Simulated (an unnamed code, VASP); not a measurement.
**Two plane-wave programs on TiSi**

```
Si Ti
1.0
    -4.22618    3.39060   -3.52898
     4.36564    3.54744    3.55332
     4.92341   -3.42063   -4.24609
Si Ti
8 8
Direct
  0.60301 0.03685 0.73610
  0.43961 0.66170 0.79307
  0.92478 0.58559 0.19720
  0.96629 0.98908 0.34294
  0.65766 0.38336 0.40637
  0.69917 0.78685 0.55211
  0.02093 0.33559 0.01321
  0.18434 0.71075 0.95624
  0.11196 0.79190 0.61000
  0.98957 0.27460 0.65097
  0.66132 0.43935 0.76917
  0.23489 0.42032 0.39492
  0.96263 0.93309 0.98015
  0.38906 0.95212 0.35439
  0.63438 0.09784 0.09834
  0.51199 0.58054 0.13931
```

Alike in both runs: functional PBE; k mesh 4 × 4 × 3; occupations gaussian, width 0.1 eV; no spin polarisation.

The unnamed code relaxed the structure, and its values are those at the end. VASP's run is a single point on that final structure, the one shown.

|  | VASP | unnamed code |
| --- | --- | --- |
| version | VASP 6.6.1 | unnamed code |
| potentials or method | VASP PAW PBE potentials, release 64 (Si, Ti_sv), cutoff 520 eV | scalar-relativistic, plane waves, PAW |
| valence electrons in the cell | 128 | 128 |

|  | VASP | unnamed code | unnamed code less VASP |
| --- | --- | --- | --- |
| gap on the k mesh at the Fermi level (eV) | none | none | - |
| pressure (GPa) | -0.1 | -0.1 | +0.04 |
| rms of the force components (eV/Å) | 0.020 | 0.019 | -0.0009 |

A gap of «none» marks a metal or a gap that the smearing closes.

Time and hardware:

|  | unnamed code | VASP |
| --- | --- | --- |
| wall time | 87 s | not given |
| run on | 4 threads | 1 core |
| processor | AMD EPYC 7R43 (Zen 3) | Intel Xeon Platinum 8259CL (Skylake/Cascade Lake) |
| launch command | `dft run input.yaml --threads 4 --pin off --max-ram 9216MiB --backend cpu --events-out ev --progress --plain --runs-dir out` | `mpirun -np 1 vasp_std > vasp.out` |

Each time is that of a single run on a shared host, so it is rough. The unnamed code's time covers its whole relaxation, of 4 steps. The unnamed code was a development build.
